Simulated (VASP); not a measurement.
# C (R-3m) in VASP: single point with PBE+D3(BJ)

Aim: the single point of C with PBE+D3(BJ).

All numbers are computed with VASP 6.6.1; they aren't measurements. Logs are shortened: lines on timing, memory, paths and dates and some standing lists are left out, and cuts for length are marked.

## Step 1: The cell of the first run

Symmetry: R-3m, No. 166, trigonal system. The conventional cell has a = 2.465 Å, b = 2.465 Å, c = 20.798 Å, α = 90.00°, β = 90.00°, γ = 120.00°. C (site symmetry 3m) has 3 C at 1.42 Å within 1.9 Å. Within 1.9 Å of C (site symmetry 3m) lie 3 C at 1.42 Å.

## Step 2: Single point, PBE+D3(BJ)

INCAR reads:

```
PREC = Accurate ; ENCUT = 520
EDIFF = 1E-6 ; ISMEAR = 0
SIGMA = 0.01 ; LREAL = F
LASPH = T ; NELM = 60
ALGO = Normal ; ISIF = 2
LWAVE = F ; LCHARG = T
GGA = PE ; IVDW = 12
LELF = T ; LVHAR = T
NBANDS = 16
```

KPOINTS reads:

```
Automatic mesh
0
Gamma
  18 18 18
```

POSCAR reads:

```
C
1.0
    1.2324308153      0.7115442630      6.9327422814
   -1.2324308153      0.7115442630      6.9327422814
    0.0000000000     -1.4230885259      6.9327422814
C
4
Direct
    0.9188290042      0.9188290042      0.9188290042
    0.2521423956      0.2521423956      0.2521423956
    0.7478576044      0.7478576044      0.7478576044
    0.0811709958      0.0811709958      0.0811709958
```

Potentials or basis: VASP PAW PBE potentials, release 64 (C).

The run is started by

```console
$ cat potpaw_PBE.64/C/POTCAR > POTCAR
$ mpirun -np 1 vasp_std > vasp.out
```

OUTCAR:

```text
PREC = Accurate
   ENCUT = 520
   EDIFF = 1E-6
   ISMEAR = 0
   LREAL = F
   LASPH = T
   NELM = 60
   ISIF = 2
   GGA = PE
   IVDW = 12
 IVDW          = 12

 ion  position               nearest neighbor table
   1  0.919  0.919  0.919-   2 1.42   2 1.42   2 1.42
   2  0.252  0.252  0.252-   1 1.42   1 1.42   1 1.42
   3  0.748  0.748  0.748-   4 1.42   4 1.42   4 1.42
   4  0.081  0.081  0.081-   3 1.42   3 1.42   3 1.42

  LATTYP: Found a trigonal (rhomboedric) cell.
 ALAT       =     7.0772944331
 COS(alpha) =     0.9393514299

  Lattice vectors:

 A1 = (   1.2324308153,   0.7115442630,   6.9327422814)
 A2 = (  -1.2324308153,   0.7115442630,   6.9327422814)
 A3 = (   0.0000000000,  -1.4230885259,   6.9327422814)

Analysis of symmetry for initial positions (statically):
=====================================================================
 Subroutine PRICEL returns:
 Original cell was already a primitive cell.

 Routine SETGRP: Setting up the symmetry group for a
 trigonal (rhombohedral) supercell.

 Subroutine GETGRP returns: Found 12 space group operations
 (whereof 12 operations were pure point group operations)
 out of a pool of 12 trial point group operations.

The static configuration has the point symmetry D_3d.

Analysis of symmetry for dynamics (positions and initial velocities):
=====================================================================
 Subroutine PRICEL returns:
 Original cell was already a primitive cell.

 Routine SETGRP: Setting up the symmetry group for a
 trigonal (rhombohedral) supercell.

 Subroutine GETGRP returns: Found 12 space group operations
 (whereof 12 operations were pure point group operations)
 out of a pool of 12 trial point group operations.

The dynamic configuration has the point symmetry D_3d.

 Subroutine INISYM returns: Found 12 space group operations
 (whereof 12 operations are pure point group operations),
 and found     1 'primitive' translations

----------------------------------------------------------------------------------------

                                     Primitive cell

  volume of cell :      36.4771

  direct lattice vectors                    reciprocal lattice vectors
     1.232430815  0.711544263  6.932742281     0.405702287  0.234232324  0.048081022
    -1.232430815  0.711544263  6.932742281    -0.405702287  0.234232324  0.048081022
     0.000000000 -1.423088526  6.932742281     0.000000000 -0.468464649  0.048081022

[... 89 lines left out ...]
   EDIFFG = 0.1E-04   stopping-criterion for IOM
   NSW    =      0    number of steps for IOM
   IBRION =     -1    ionic relax: 0-MD 1-quasi-New 2-CG
   NFREE  =      0    steps in history (QN), initial steepest desc. (CG)
   ISIF   =      2    stress and relaxation
   ISYM   =      2    0-nonsym 1-usesym 2-fastsym
   POTIM  = 0.5000    time-step for ionic-motion
   TEBEG  =    0.0;   TEEND  =   0.0 temperature during run
   PSTRESS=    0.0 pullay stress
   NELECT =      16.0000    total number of electrons
   NUPDOWN=      -1.0000    fix difference up-down
   EMIN   =  10.00;   EMAX   =-10.00  energy-range for DOS
   EFERMI =   0.00;   METHOD = LEGACY
   ISMEAR =     0;   SIGMA  =   0.01  broadening in eV -4-tet -1-fermi 0-gaus
   EFERMI_NEDOS =   21; number of points for ismear=-14 and -15
   IALGO  =     38    algorithm
   IMIX   =      4    mixing-type and parameters
     AMIX     =   0.40;   BMIX     =  1.00
     AMIX_MAG =   1.60;   BMIX_MAG =  1.00
  volume/ion in A,a.u.               =       9.12        61.54
  Fermi-wavevector in a.u.,A,eV,Ry     =   1.243869  2.350571 21.051064  1.547210
  Thomas-Fermi vector in A             =   2.378161
   LORBIT       =      0    0 simple, 1 ext, 2 COOP (PROOUT), +10 PAW based schemes
   GGA     = PE    functional components
   LHFCALC =     F    Hartree Fock is set to
   AEXX    =    0.0000 exact exchange contribution
   IVDW    =    12    specifies the selected vdW correction
   LEPSILON=     F    determine dielectric tensor
   LRPA    =     F    only Hartree local field effects (RPA)
 non-spin polarized calculation
 Gauss-broadening in eV      SIGMA  =   0.01
  energy-cutoff  :      520.00
  volume of cell :       36.48
 maximum number of plane-waves:      1006
 NGX is ok and might be reduce to    54

 number of electron      16.0000000 magnetization

 Free energy of the ion-electron system (eV)
  ---------------------------------------------------
  ext. energy  EPLUGINS =         0.00000000
  ---------------------------------------------------
  free energy    TOTEN  =       -36.85153332 eV

  energy without entropy =      -36.85153332  energy(sigma->0) =      -36.85153332

 E-fermi :   4.3864     XC(G=0): -10.0898

 val. band max:        4.2782758748   @ k =  -0.3333   0.3333   0.0000
 cond. band min:       4.5254343634   @ k =  -0.3333   0.3333   0.0000
 fundamental gap:      0.2471584886
 Fermi energy:         4.3863841042

 k-point     1 :       0.0000    0.0000    0.0000
  band No.  band energies     occupation
      1     -15.2244      2.00000
      2     -14.9869      2.00000
      3      -3.9906      2.00000
      4      -2.3120      2.00000
      5       1.3880      2.00000
      6       1.3880      2.00000
[... 433 lines left out ...]
      3      -3.0343      2.00000
      4      -2.9861      2.00000
      5      -2.1417      2.00000
      6      -0.8526      2.00000
[... 8 lines left out ...]
     15      17.2704      0.00000
     16      17.3681      0.00000

 [... further k-points ...]

------------------------ aborting loop because EDIFF is reached ----------------------------------------

 Edisp (eV)   -0.60166

 E8    (eV) :    -0.1698

  FORCE on cell =-STRESS in cart. coord.  units (eV):
  Direction    XX          YY          ZZ          XY          YZ          ZX
  --------------------------------------------------------------------------------------
  -------------------------------------------------------------------------------------
  Total       0.15447     0.15447    -0.02399     0.00000    -0.00000     0.00000
  in kB       6.78463     6.78463    -1.05371     0.00000    -0.00000     0.00000
  external pressure =        4.17 kB  Pullay stress =        0.00 kB

 VOLUME and BASIS-vectors are now :
 -----------------------------------------------------------------------------
  energy-cutoff  :      520.00
  volume of cell :       36.48
      direct lattice vectors                 reciprocal lattice vectors
     1.232430815  0.711544263  6.932742281     0.405702287  0.234232324  0.048081022
    -1.232430815  0.711544263  6.932742281    -0.405702287  0.234232324  0.048081022
     0.000000000 -1.423088526  6.932742281     0.000000000 -0.468464649  0.048081022

 POSITION                                       TOTAL-FORCE (eV/Angst)
 -----------------------------------------------------------------------------------
      0.00000      0.00000     19.11001         0.000000     -0.000000     -0.000449
      0.00000      0.00000      5.24411         0.000000     -0.000000     -0.000129
      0.00000      0.00000     15.55411         0.000000      0.000000      0.000129
      0.00000      0.00000      1.68821         0.000000      0.000000      0.000449
 -----------------------------------------------------------------------------------
    total drift:                                0.000000      0.000000     -0.000000

  FREE ENERGIE OF THE ION-ELECTRON SYSTEM (eV)
  ---------------------------------------------------
  free  energy   TOTEN  =       -37.4531915481 eV

  energy  without entropy=      -37.4531915481  energy(sigma->0) =      -37.45319155
```

OSZICAR:

```text
N       E                     dE             d eps       ncg     rms          rms(c)
DAV:   1     0.342701279356E+02    0.34270E+02   -0.79233E+03 18616   0.919E+02
DAV:   2    -0.365096729906E+02   -0.70780E+02   -0.64570E+02 26120   0.190E+02
DAV:   3    -0.392234892806E+02   -0.27138E+01   -0.26992E+01 24720   0.347E+01
DAV:   4    -0.392466882610E+02   -0.23199E-01   -0.23189E-01 23224   0.384E+00
DAV:   5    -0.392470613762E+02   -0.37312E-03   -0.37309E-03 24072   0.462E-01    0.894E+00
DAV:   6    -0.374246709315E+02    0.18224E+01   -0.12296E+00 22088   0.697E+00    0.522E+00
DAV:   7    -0.368423680673E+02    0.58230E+00   -0.15222E+00 23208   0.787E+00    0.147E+00
DAV:   8    -0.368525390633E+02   -0.10171E-01   -0.72186E-02 22056   0.160E+00    0.311E-01
DAV:   9    -0.368512970967E+02    0.12420E-02   -0.19832E-03 24536   0.310E-01    0.967E-02
DAV:  10    -0.368515297240E+02   -0.23263E-03   -0.60251E-04 20392   0.156E-01    0.601E-02
DAV:  11    -0.368515321465E+02   -0.24225E-05   -0.25749E-05 23296   0.349E-02    0.409E-03
DAV:  12    -0.368515331682E+02   -0.10217E-05   -0.15265E-06 22040   0.870E-03    0.357E-03
DAV:  13    -0.368515333221E+02   -0.15385E-06   -0.24869E-07 16616   0.387E-03
   1 F= -.37453192E+02 E0= -.37453192E+02  d E =-.496031E-55
```

stdout:

```text
POSCAR found type information on POSCAR C
 POSCAR found :  1 types and       4 ions
 scaLAPACK will be used
 LDA part: xc-table for (Slater+PW92), standard interpolation
 POSCAR, INCAR and KPOINTS ok, starting setup
 FFT: planning ... GRIDC
 FFT: planning ... GRID_SOFT
 FFT: planning ... GRID
 WAVECAR not read
 entering main loop
```

Run time: 16 min. Hardware: 1 thread of Intel Xeon Platinum 8559C (Emerald Rapids), shared host; peak memory 0.54 GiB.

What came out:

```
Free energy                : -37.4532 eV
Pressure                   : 0.4 GPa
Dispersion energy per atom : -0.150 eV
```
